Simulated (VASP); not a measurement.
Input of a VASP 6.6.1 run:

File INCAR:

```
PREC = Accurate
ENCUT = 520
EDIFF = 1E-6
ISMEAR = 0
SIGMA = 0.15
LREAL = F
LASPH = T
NELM = 60
ALGO = Fast
ISIF = 2
LWAVE = F
LCHARG = T
GGA = PE
LELF = T
LVHAR = T
NBANDS = 36
```

Contents of KPOINTS:

```
regular mesh
0
Gamma
  18 18 6
```

Contents of POSCAR:

```
Mo
1.0
   -1.5710000000      1.5710000000     -1.5710000000
   -1.5710000000     -1.5710000000      1.5710000000
    0.0000000000      8.4053203436      8.4053203436
Mo
4
Direct
    0.0000000000      0.0000000000      0.6541689995
    0.5000000000      0.5000000000      0.0934527142
    0.0000000000      0.0000000000      0.2803581427
    0.5000000000      0.5000000000      0.4672635711
```

Potentials or basis: VASP PAW PBE potentials, release 64 (Mo_sv).

Launch:

```sh
$ cat potpaw_PBE.64/Mo_sv/POTCAR > POTCAR
$ mpirun -np 1 vasp_std > vasp.out
```

Task: Estimate the band gap on the k mesh.

Result: Zero (bands 28 and 29 overlap by 2.20 eV).

Task: Predict the pressure.

Result: -4.4 GPa.

Task: Estimate the largest force.

Result: 0.606 eV/Å.

Forces on the atoms (eV/Å):
```
Mo   0.000 -0.197 -0.197
Mo   0.000  0.197  0.197
Mo   0.000 -0.429 -0.429
Mo   0.000  0.429  0.429
```

Caveat: the cell differs from its parent crystal (the distance across one plane changed); the cell stands under tension.

The PBE single point behind this (4 atoms in its input) took 11 min (wall time) on one MPI rank of Intel Xeon 6975P-C (Granite Rapids). The host was shared with other jobs, which can slow a run.
